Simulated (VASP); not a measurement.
# Fe2O3 (R-3c) in VASP: relaxation of cell and atoms with PBE

Aim: the relaxation of cell and atoms of Fe2O3 with PBE.

Program: VASP 6.6.1. These are calculated values, not measurements. Logs are shortened: lines on timing, memory, paths and dates and some standing lists are left out, and cuts for length are marked.

### 1 The cell of the first run

It takes space group R-3c (No. 167, trigonal). Conventional cell: a = 5.038 Å, b = 5.038 Å, c = 13.772 Å, α = 90.00°, β = 90.00°, γ = 120.00°. Fe (site symmetry 3) has 6 O at 1.95 to 2.12 Å within 2.6 Å. O (site symmetry 2) has 4 Fe at 1.95 to 2.12 Å and 8 O at 2.67 to 2.89 Å within 2.9 Å.

### 2 Relaxation of cell and atoms, PBE, collinear spin, ferromagnetic start

Contents of INCAR:

```
PREC = Accurate
ENCUT = 600
EDIFF = 1E-7
ISMEAR = 0
SIGMA = 0.05
LREAL = F
LASPH = T
NELM = 200
ALGO = Normal
ISIF = 3
LWAVE = F
LCHARG = F
ISPIN = 2
MAGMOM = 5 5 5 5 0 0 0 0 0 0
LORBIT = 11
LMAXMIX = 4
GGA = PE
IBRION = 2
NSW = 80
EDIFFG = -0.03
GGA_COMPAT = F
NELMIN = 4
KPAR = 4
```

Contents of KPOINTS:

```
Automatic mesh
0
Gamma
  6 6 6
```

Contents of POSCAR:

```
Fe2O3
1.0
    2.5190000000      1.4543453281      4.5906666667
   -2.5190000000      1.4543453281      4.5906666667
    0.0000000000     -2.9086906562      4.5906666667
Fe O
4 6
Direct
    0.3553000000      0.3553000000      0.3553000000
    0.1447000000      0.1447000000      0.1447000000
    0.6447000000      0.6447000000      0.6447000000
    0.8553000000      0.8553000000      0.8553000000
    0.5559000000      0.9441000000      0.2500000000
    0.2500000000      0.5559000000      0.9441000000
    0.9441000000      0.2500000000      0.5559000000
    0.4441000000      0.0559000000      0.7500000000
    0.7500000000      0.4441000000      0.0559000000
    0.0559000000      0.7500000000      0.4441000000
```

Potentials or basis: VASP PAW PBE potentials, release 64 (Fe, O).

Command:

```bash
$ cat potpaw_PBE.64/Fe/POTCAR potpaw_PBE.64/O/POTCAR > POTCAR
$ mpirun -np 4 vasp_std > vasp.out
```

OUTCAR:

```text
PREC = Accurate
   ENCUT = 600
   EDIFF = 1E-7
   ISMEAR = 0
   LREAL = F
   LASPH = T
   NELM = 200
   ISIF = 3
   ISPIN = 2
   LORBIT = 11
   GGA = PE
   IBRION = 2
   NSW = 80
   EDIFFG = -0.03
   NELMIN = 4

 ion  position               nearest neighbor table
   1  0.355  0.355  0.355-  10 1.95   8 1.95   9 1.95   5 2.12   7 2.12   6 2.12   2 2.90   3 2.97
                             3 2.97   3 2.97
   2  0.145  0.145  0.145-   9 1.95   8 1.95  10 1.95   5 2.12   7 2.12   6 2.12   1 2.90   4 2.97
                             4 2.97   4 2.97
   3  0.645  0.645  0.645-   7 1.95   5 1.95   6 1.95   8 2.12   9 2.12  10 2.12   4 2.90   1 2.97
                             1 2.97   1 2.97
   4  0.855  0.855  0.855-   6 1.95   5 1.95   7 1.95   8 2.12   9 2.12  10 2.12   3 2.90   2 2.97
                             2 2.97   2 2.97
   5  0.556  0.944  0.250-   3 1.95   4 1.95   1 2.12   2 2.12
   6  0.250  0.556  0.944-   4 1.95   3 1.95   1 2.12   2 2.12
   7  0.944  0.250  0.556-   3 1.95   4 1.95   1 2.12   2 2.12
   8  0.444  0.056  0.750-   1 1.95   2 1.95   3 2.12   4 2.12
   9  0.750  0.444  0.056-   2 1.95   1 1.95   3 2.12   4 2.12
  10  0.056  0.750  0.444-   1 1.95   2 1.95   3 2.12   4 2.12

  LATTYP: Found a trigonal (rhomboedric) cell.
 ALAT       =     5.4345838643
 COS(alpha) =     0.5703114900

  Lattice vectors:

 A1 = (   2.5190000000,   1.4543453281,   4.5906666667)
 A2 = (  -2.5190000000,   1.4543453281,   4.5906666667)
 A3 = (   0.0000000000,  -2.9086906562,   4.5906666667)

Analysis of symmetry for initial positions (statically):
=====================================================================
 Subroutine PRICEL returns:
 Original cell was already a primitive cell.

 Routine SETGRP: Setting up the symmetry group for a
 trigonal (rhombohedral) supercell.

 Subroutine GETGRP returns: Found 12 space group operations
 (whereof  6 operations were pure point group operations)
 out of a pool of 12 trial point group operations.

The static configuration has the point symmetry S_6 .
 The point group associated with its full space group is D_3d.

Analysis of symmetry for dynamics (positions and initial velocities):
=====================================================================
 Subroutine PRICEL returns:
 Original cell was already a primitive cell.

 Routine SETGRP: Setting up the symmetry group for a
 trigonal (rhombohedral) supercell.

 Subroutine GETGRP returns: Found 12 space group operations
 (whereof  6 operations were pure point group operations)
 out of a pool of 12 trial point group operations.

The dynamic configuration has the point symmetry S_6 .
 The point group associated with its full space group is D_3d.

Analysis of structural, dynamic, and magnetic symmetry:
=====================================================================
 Subroutine PRICEL returns:
[... 186 lines left out ...]
  external PRESSURE =     -49.8823943 kB  Pullay stress =       0.0000000 kB
[... 115 lines left out ...]
  FREE ENERGIE OF THE ION-ELECTRON SYSTEM (eV)
  ---------------------------------------------------
  free  energy   TOTEN  =       -74.3198090523 eV

  energy  without entropy=      -74.3106193584  energy(sigma->0) =      -74.31521421

[... ionic steps 4 to 9 ...]

--------------------------------------- Ionic step       10  -------------------------------------------

 number of electron      68.0000000 magnetization       4.0000001

------------------------ aborting loop because EDIFF is reached ----------------------------------------
[... 83 lines left out ...]
--------------------------------------- Ionic step       12  -------------------------------------------

 number of electron      67.9999997 magnetization       4.0000001

 Free energy of the ion-electron system (eV)
  ---------------------------------------------------
  ext. energy  EPLUGINS =         0.00000000
  ---------------------------------------------------
  free energy    TOTEN  =       -74.67742197 eV

  energy without entropy =      -74.66289963  energy(sigma->0) =      -74.67016080

 E-fermi :   5.5279     XC(G=0): -12.4050

 val. band max:        5.5231751398   @ k =  -0.3333   0.3333   0.3333
 cond. band min:       5.5304544180   @ k =   0.5000   0.5000   0.1667
 fundamental gap:      0.0072792782
 Fermi energy:         5.5278790326

 spin component 1

 k-point     1 :       0.0000    0.0000    0.0000
  band No.  band energies     occupation
      1     -15.5845      1.00000
      2     -13.7113      1.00000
      3     -13.6855      1.00000
      4     -13.6855      1.00000
      5     -13.5443      1.00000
      6     -13.5443      1.00000
[... 1165 lines left out ...]
     45      14.8309      0.00000
     46      15.1410      0.00000

 [... further k-points ...]

 spin component 2

 k-point     1 :       0.0000    0.0000    0.0000
  band No.  band energies     occupation
      1     -15.5222      1.00000
      2     -13.6531      1.00000
      3     -13.6227      1.00000
      4     -13.6227      1.00000
      5     -13.4841      1.00000
      6     -13.4841      1.00000
[... 1165 lines left out ...]
     45      14.9615      0.00000
     46      15.2723      0.00000

 [... further k-points ...]

 [bands above 46 left out]

------------------------ aborting loop because EDIFF is reached ----------------------------------------

  FORCE on cell =-STRESS in cart. coord.  units (eV):
  Direction    XX          YY          ZZ          XY          YZ          ZX
  --------------------------------------------------------------------------------------
  -------------------------------------------------------------------------------------
  Total       -0.0444503     -0.0444503      0.0051585     -0.0000000      0.0000000      0.0000000
  in kB       -0.8100985     -0.8100985      0.0940128     -0.0000000      0.0000000      0.0000000
  external PRESSURE =      -0.5087281 kB  Pullay stress =       0.0000000 kB
[... 25 lines left out ...]
  FREE ENERGIE OF THE ION-ELECTRON SYSTEM (eV)
  ---------------------------------------------------
  free  energy   TOTEN  =       -74.6774219718 eV

  energy  without entropy=      -74.6628996304  energy(sigma->0) =      -74.67016080

 reached required accuracy - stopping structural energy minimisation

 total charge

# of ion       s       p       d       tot
------------------------------------------
    1        0.407   0.648   6.299   7.354
    2        0.407   0.648   6.299   7.354
    3        0.407   0.648   6.299   7.354
    4        0.407   0.648   6.299   7.354
    5        1.557   3.452   0.000   5.009
    6        1.557   3.452   0.000   5.009
    7        1.557   3.452   0.000   5.009
    8        1.557   3.452   0.000   5.009
    9        1.557   3.452   0.000   5.009
   10        1.557   3.452   0.000   5.009
--------------------------------------------------
tot         10.972  23.302  25.198  59.472

 magnetization (x)

# of ion       s       p       d       tot
------------------------------------------
    1        0.007   0.010   0.928   0.944
    2        0.007   0.010   0.928   0.944
    3        0.007   0.010   0.928   0.944
    4        0.007   0.010   0.928   0.944
    5        0.000   0.028   0.000   0.028
    6        0.000   0.028   0.000   0.028
    7        0.000   0.028   0.000   0.028
    8        0.000   0.028   0.000   0.028
    9        0.000   0.028   0.000   0.028
   10        0.000   0.028   0.000   0.028
--------------------------------------------------
tot          0.028   0.203   3.710   3.941
```

OSZICAR:

```text
N       E                     dE             d eps       ncg     rms          rms(c)
DAV:   1     0.860217984636E+03    0.86022E+03   -0.33872E+04  6400   0.180E+03
DAV:   2     0.577811527262E+02   -0.80244E+03   -0.72621E+03  6606   0.447E+02
[... 220 lines left out ...]
DAV:   4    -0.746775006225E+02    0.11253E-03   -0.50204E-04  8824   0.372E-01    0.907E-02
DAV:   5    -0.746774152860E+02    0.85336E-04   -0.11722E-04  9410   0.181E-01    0.591E-02
DAV:   6    -0.746774191415E+02   -0.38555E-05   -0.30965E-05  9488   0.632E-02    0.265E-02
DAV:   7    -0.746774222615E+02   -0.31200E-05   -0.97921E-06  9666   0.408E-02    0.100E-02
DAV:   8    -0.746774218728E+02    0.38871E-06   -0.17734E-06  9072   0.129E-02    0.464E-03
DAV:   9    -0.746774219718E+02   -0.99017E-07   -0.34505E-07  6146   0.582E-03
  12 F= -.74677422E+02 E0= -.74670161E+02  d E =-.145143E-02  mag=     4.0000
```

CONTCAR:

```text
Fe2O3
   1.00000000000000
     2.3915744197413211    1.3807761350343049    4.4369985125623144
    -2.3915744197413211    1.3807761350343049    4.4369985125623144
    -0.0000000000000000   -2.7615522700686097    4.4369985125623144
  Fe              O
     4     6
Direct
     0.3456213560594444    0.3456213560594444    0.3456213560594444
     0.1543786439405555    0.1543786439405555    0.1543786439405555
     0.6543786439405553    0.6543786439405553    0.6543786439405553
     0.8456213560594447    0.8456213560594447    0.8456213560594447
     0.5630301037045483    0.9369698962954517    0.2500000000000000
     0.2499999999999995    0.5630301037045479    0.9369698962954529
     0.9369698962954521    0.2500000000000005    0.5630301037045471
     0.4369698962954517    0.0630301037045483    0.7500000000000000
     0.7500000000000007    0.4369698962954523    0.0630301037045472
     0.0630301037045478    0.7499999999999993    0.4369698962954527

  0.00000000E+00  0.00000000E+00  0.00000000E+00
  0.00000000E+00  0.00000000E+00  0.00000000E+00
  0.00000000E+00  0.00000000E+00  0.00000000E+00
  0.00000000E+00  0.00000000E+00  0.00000000E+00
  0.00000000E+00  0.00000000E+00  0.00000000E+00
  0.00000000E+00  0.00000000E+00  0.00000000E+00
  0.00000000E+00  0.00000000E+00  0.00000000E+00
  0.00000000E+00  0.00000000E+00  0.00000000E+00
  0.00000000E+00  0.00000000E+00  0.00000000E+00
  0.00000000E+00  0.00000000E+00  0.00000000E+00
```

Wall time 27 min (4 MPI ranks of Intel Xeon 6975P-C (Granite Rapids), shared host); peak memory 0.61 GiB.

Results:

```
Free energy                                           : -74.6774 eV
Relaxed volume                                        : 8.79 Å³/atom
Relaxed cell                                          : a = 5.226 Å, b = 5.226 Å, c = 5.226 Å, α = 54.47°, β = 54.47°, γ = 54.47°
Space group after relaxing (to 0.1 Å)                 : R-3c (No. 167)
Energy gained by relaxing                             : 108.2 meV/atom
Ionic steps                                           : 12
Pressure after relaxing                               : -0.1 GPa
Largest force after relaxing                          : 0.012 eV/Å
Band gap on the k mesh                                : zero (filled and empty bands overlap)
Net moment                                            : 4.00 μB per cell
Site moments                                          : Fe +0.94; O +0.03 μB
Valence electrons inside the program's atomic spheres : Fe 7.35; O 5.01
```

Forces on the atoms (eV/Å):
```
Fe   0.000  0.000  0.010
Fe   0.000  0.000 -0.010
Fe   0.000  0.000 -0.010
Fe   0.000  0.000  0.010
O    0.012  0.000  0.000
O   -0.006  0.010  0.000
O   -0.006 -0.010  0.000
O   -0.012  0.000  0.000
O    0.006 -0.010  0.000
O    0.006  0.010  0.000
```

Step by step:
```
step  energy change (eV)  largest force (eV/Å)  pressure (GPa)  volume (Å³)
   1              0.0000                0.9212           -4.99       100.91
   2             -0.3504                0.9153          -10.47        96.39
   3             -0.7243                1.4215           16.71        83.64
   4             -0.9687                0.3603           -7.75        90.86
   5             -0.9590                0.7147            8.80        85.55
   6             -1.0588                0.2250           -1.05        88.43
   7             -1.0599                0.2420           -0.11        88.13
   8             -1.0778                0.0503            1.01        87.54
   9             -1.0778                0.0501            1.02        87.55
  10             -1.0786                0.0670           -1.59        88.40
  11             -1.0804                0.0474           -0.41        88.00
  12             -1.0819                0.0117           -0.05        87.91
```

Final structure:
```
Fe O
1.0
     2.39157    1.38078    4.43700
    -2.39157    1.38078    4.43700
     0.00000   -2.76155    4.43700
Fe O
4 6
Direct
  0.34562 0.34562 0.34562
  0.15438 0.15438 0.15438
  0.65438 0.65438 0.65438
  0.84562 0.84562 0.84562
  0.56303 0.93697 0.25000
  0.25000 0.56303 0.93697
  0.93697 0.25000 0.56303
  0.43697 0.06303 0.75000
  0.75000 0.43697 0.06303
  0.06303 0.75000 0.43697
```

Caveat: semilocal functionals often make such compounds metallic where correlation or magnetic order opens a gap, which also shifts bond lengths; the run started ferromagnetic, and an antiferromagnetic order may lie lower in energy. With open d or f shells a metallic result of PBE can be an artefact of self-interaction; +U or a hybrid may open a gap.
